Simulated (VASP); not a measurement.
A run of VASP 6.6.1 is set up as follows.

Contents of INCAR:

```
SYSTEM = MgO
PREC = Accurate ; ENCUT = 520
EDIFF = 1E-7 ; ISMEAR = 0
SIGMA = 0.02 ; LREAL = .False.
LASPH = .True. ; NELM = 120
ALGO = Normal ; ISIF = 2
LWAVE = .False. ; LCHARG = .False.
GGA = PS ; IBRION = 2
NSW = 60 ; EDIFFG = -0.002
GGA_COMPAT = .False. ; NELMIN = 4
```

Contents of KPOINTS:

```
Automatic mesh
0
Gamma
  8 8 8
  0 0 0
```

POSCAR

```
MgO
1.0
    0.0000000000      2.1284518581      2.0953778598
    2.1284518581      0.0000000000      2.0953778598
    2.1284518581      2.1284518581      0.0000000000
Mg O
1 1
Direct
    0.0000000000      0.0000000000      0.0000000000
    0.5000000000      0.5000000000      0.5000000000
```

Potentials or basis: VASP PAW PBE potentials, release 64 (Mg, O).

Launch:

```console
$ cat potpaw_PBE.64/Mg/POTCAR potpaw_PBE.64/O/POTCAR > POTCAR
$ mpirun -np 1 vasp_std > vasp.out
```

Question: Estimate the band gap on the k mesh.

Answer: 4.47 eV.

Stress tensor (GPa, compression positive):
```
-3.69  0.00  0.00
 0.00 -3.69  0.00
 0.00  0.00 -0.67
```

Caveat: the cell differs from its parent crystal (strained cell); the PAW data sets were made with another functional, which shifts forces and pressure a little.

Timing: the PBEsol relaxation behind this (2 atoms in its input) took 7.7 s on one MPI rank of Intel Xeon 8481C. The host was shared with other jobs, which can slow a run.
